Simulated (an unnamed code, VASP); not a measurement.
# GaN: VASP beside the unnamed code

```
Ga N
1.0
     3.18247    0.00000    0.00000
    -1.59124    2.75610    0.00000
     0.00000    0.00000    5.18536
Ga N
2 2
Direct
  0.66667 0.33333 0.49907
  0.33333 0.66667 0.99907
  0.66667 0.33333 0.87583
  0.33333 0.66667 0.37583
```

Alike in both runs: functional PBEsol; k mesh 12 × 12 × 6; occupations gaussian, width 0.02 eV; no spin polarisation.

The unnamed code relaxed the structure, and its values are those at the end. VASP's run is a single point on that final structure, the one shown.

|  | VASP | unnamed code |
| --- | --- | --- |
| version | VASP 6.6.1 | unnamed code |
| potentials or method | VASP PAW PBE potentials, release 64 (Ga_d, N), cutoff 520 eV | scalar-relativistic, plane waves, PAW |
| valence electrons in the cell | 36 | 36 |

The unnamed code gave:

| Item | Value |
| --- | --- |
| gap on the k mesh at the Fermi level (eV) | 1.88 |
| least direct gap on the mesh (eV) | 1.88 |
| pressure (GPa) | 0.0 |
| rms of the force components (eV/Å) | 0.005 |

Task: Estimate VASP's values.

Result: gap on the k mesh at the Fermi level (eV): 1.90; least direct gap on the mesh (eV): 1.90; pressure (GPa): -0.1; rms of the force components (eV/Å): 0.005.

VASP's potentials were made for PBE, not for PBEsol. With one functional, cell and mesh, what is left measures potentials, basis and numerics.

How long it took:

- unnamed code: 23 s of wall time on 1 thread of an Arm Neoverse V2, started by `dft run input.yaml --threads 1 --pin off --max-ram 2560MiB --backend cpu --events-out ev --progress --plain --runs-dir out`.

Each run was timed once on a shared host, so it is rough. The unnamed code's time covers its whole relaxation, of 3 steps. The unnamed code was a development build.
